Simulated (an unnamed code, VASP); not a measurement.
## Two plane-wave programs on CaGe3N

```
CELL_PARAMETERS angstrom
4.40817 0.00000 0.00000
0.00000 4.40202 0.00000
-0.03510 0.00000 4.41038
ATOMIC_POSITIONS crystal
Ca 0.49838 0.50000 0.50161
Ge 0.04091 0.00000 0.50022
Ge 0.00298 0.50000 0.96900
Ge 0.51601 0.00000 0.02906
N 0.01403 0.00000 0.00011
```

Change from the starting cell: species swapped into the K3ClO type (Pm, No. 6).

Alike in both runs: task single point; functional PBE; k mesh 4 × 4 × 4; occupations gaussian, width 0.1 eV; no spin polarisation.

|  | VASP | unnamed code |
| --- | --- | --- |
| version | VASP 6.6.1 | unnamed code |
| potentials or method | VASP PAW PBE potentials, release 64 (Ca_sv, Ge_d, N) | scalar-relativistic, plane waves, PAW |
| plane-wave cutoff (eV) | 520 | 420 |
| valence electrons in the cell | 57 | 57 |

|  | VASP | unnamed code | unnamed code less VASP |
| --- | --- | --- | --- |
| gap on the k mesh at the Fermi level (eV) | none | none | - |
| pressure (GPa) | 5.8 | 5.7 | -0.13 |
| traceless stress, the component that is largest in VASP (GPa) | -0.48 | -0.48 | +0.001 |
| rms of the force components (eV/Å) | 0.180 | 0.179 | -0.0016 |

Atom by atom the forces differ by 0.002 eV/Å (rms over components). A gap of «none» marks a metal or a gap that the smearing closes.

Cost of the runs:

- unnamed code: 6.8 s of wall time on 1 thread of an Intel Xeon at 2.7 GHz, started by `dft run input.yaml --threads 1 --pin off --max-ram 2560MiB --backend cpu --events-out ev --progress --plain --runs-dir out`.

Each time is that of a single run on a shared host, so it is rough. A time includes anything else that the run computed. The unnamed code was a development build. These times show the scale of the cost.
